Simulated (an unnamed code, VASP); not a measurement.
## ZnSe in VASP and in the unnamed code

The input INCAR:

```
SYSTEM = ZnSe
  ALGO = Normal
  EDIFF = 1E-6
  EDIFFG = -0.005
  ENCUT = 600
  GGA = PS
  IBRION = 2
  ISIF = 3
  ISMEAR = -1
  LASPH = .True.
  LCHARG = .False.
  LREAL = .False.
  LWAVE = .False.
  NELM = 80
  NSW = 60
  PREC = Accurate
  SIGMA = 0.05
```

Contents of KPOINTS:

```
k-points
0
Gamma
  15 15 15
  0 0 0
```

Contents of POSCAR:

```
ZnSe
1.0
    0.0000000000      2.4940015978      2.4940015978
    2.4940015978      0.0000000000      2.4940015978
    2.4940015978      2.4940015978      0.0000000000
Zn Se
1 1
Direct
    0.0000000000      0.0000000000      0.0000000000
    0.5000000000      0.5000000000      0.5000000000
```

Input for the unnamed code:

```yaml
crystal:
  lattice:
    - [0.0, 2.4940015978, 2.4940015978]
    - [2.4940015978, 0.0, 2.4940015978]
    - [2.4940015978, 2.4940015978, 0.0]
  atoms:
    - { symbol: Zn, position: [0.0, 0.0, 0.0] }
    - { symbol: Se, position: [0.5, 0.5, 0.5] }
kpoints:
  mp_grid: { grid: [15, 15, 15] }
scf:
  occupations: { method: fermi_dirac, width: 0.05 }
hamiltonian:
  xc: pbesol
  pseudopotentials: { kind: paw }
output:
  forces: true
  stress: true
relax:
  f_tol: 0.005
  max_steps: 40
  cell: {}
```

Alike in both runs: task relaxation of cell and atoms; functional PBEsol; k mesh 15 × 15 × 15; occupations fermi-dirac, width 0.05 eV; no spin polarisation.

```csv
,VASP,unnamed code
version,VASP 6.6.1,unnamed code
potentials or method,"VASP PAW PBE potentials, release 64 (Zn, Se)","PAW with the unnamed code's default frozen-core files, scalar-relativistic"
plane-wave cutoff (eV),600,420
valence electrons in the cell,18,28
```

```csv
,VASP,unnamed code,unnamed code less VASP
relaxed volume (Å³/atom),18.37,18.30,-0.068
relaxed cell length with the largest relative difference (Å),3.731,3.727,-0.0046
```

VASP's potentials were made for PBE, not for PBEsol. VASP's potentials hold 18 valence electrons a cell and the unnamed code's 28, so a difference there can come from the potentials and not from the codes.

Noted on VASP's run: the volume moved by over 15 %.

How long it took:

- unnamed code: 12 s of wall time on 1 thread of an Intel Xeon Platinum 8488C (Sapphire Rapids), started by `dft run input.yaml --threads 1 --pin off --max-ram 2048MiB --backend cpu --events-out ev --progress --plain --runs-dir out`.

Each time is that of a single run on a shared host, so it is rough. The unnamed code's time covers its whole relaxation, of 5 steps. The unnamed code was a development build. These times show the scale of the cost.
